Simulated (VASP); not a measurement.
# CsBr (Pm-3m) in VASP: a series of runs, part 3 of 3

VASP 6.6.1. Earlier steps stand in the parts before.

### 6 Elastic constants, PBEsol

This run uses another cell than the first one, of 34.61 Å³/atom.

Input file INCAR:

```
PREC     = Accurate       # precision mode
ENCUT    = 500            # plane-wave cutoff, eV
EDIFF    = 1E-8           # SCF threshold, eV
ISMEAR   = 0              # smearing method
SIGMA    = 0.01           # smearing width, eV
LREAL    = F              # projectors in reciprocal space
LASPH    = T              # aspherical terms in the spheres
NELM     = 120            # most SCF steps
ALGO     = Normal         # electronic algorithm
ISIF     = 3              # what is computed and relaxed
LWAVE    = F              # write WAVECAR
LCHARG   = F              # write CHGCAR
GGA      = PS             # functional
IBRION   = 6              # ionic algorithm
NFREE    = 2            
POTIM    = 0.015          # step
NSW      = 1              # ionic steps
GGA_COMPAT= F
```

Input file KPOINTS:

```
regular mesh
0
Gamma
  6 6 6
```

Input file POSCAR:

```
CsBr
1.0
    4.1059493001      0.0000000000      0.0000000000
    0.0000000000      4.1059493001      0.0000000000
    0.0000000000      0.0000000000      4.1059493001
Cs Br
1 1
Direct
    0.0000000000      0.0000000000      0.0000000000
    0.5000000000      0.5000000000      0.5000000000
```

Potentials or basis: VASP PAW PBE potentials, release 64 (Cs_sv, Br).

The run is started by

```console
> cat potpaw_PBE.64/Cs_sv/POTCAR potpaw_PBE.64/Br/POTCAR > POTCAR
> mpirun -np 1 vasp_std > vasp.out
```

Run time: 8 min. Hardware: 1 thread of Oxide Virtual Turin-like, shared host; peak memory 0.22 GiB.

Results (log left out):

- Elastic constants C11, C12, C44: 43, 18, 16 GPa
- Voigt bulk modulus: 26 GPa
- Highest phonon frequency at Γ, LO-TO splitting left out: 91 cm⁻¹

Phonon frequencies in cm⁻¹ (negative: imaginary):
| q point | frequencies |
| --- | --- |
| (0.000, 0.000, 0.000) | 0 0 0 91 91 91 |

Elastic tensor in Voigt notation (GPa, in the Cartesian axes of the cell as first typed):
```
43 18 18  0  0  0
18 43 18  0  0  0
18 18 43  0  0  0
 0  0  0 16  0  0
 0  0  0  0 16  0
 0  0  0  0  0 16
```

Clamped-ion elastic tensor (GPa):
```
43 18 18  0  0  0
18 43 18  0  0  0
18 18 43  0  0  0
 0  0  0 16  0  0
 0  0  0  0 16  0
 0  0  0  0  0 16
```

Note on the elastic constants: the cell is under a pressure of 2.1 GPa, the mean of the first three numbers on the first "in kB" line of OUTCAR. With IBRION = 6, VASP's tables follow a convention in which the nine constants of the upper-left block (C11, C12, …, C33) lack the cell's pressure, while stability, moduli and sound speeds follow from the slopes of stress against strain, which include it. So 2.1 GPa was added to those nine, and the others, such as C44, are unchanged. That makes C11 43 GPa in place of 41, and the Voigt bulk modulus 26 GPa in place of 24.

Caveat: the cell is under stress, which shifts elastic constants; the PAW data sets were made with another functional, which shifts forces and pressure a little.
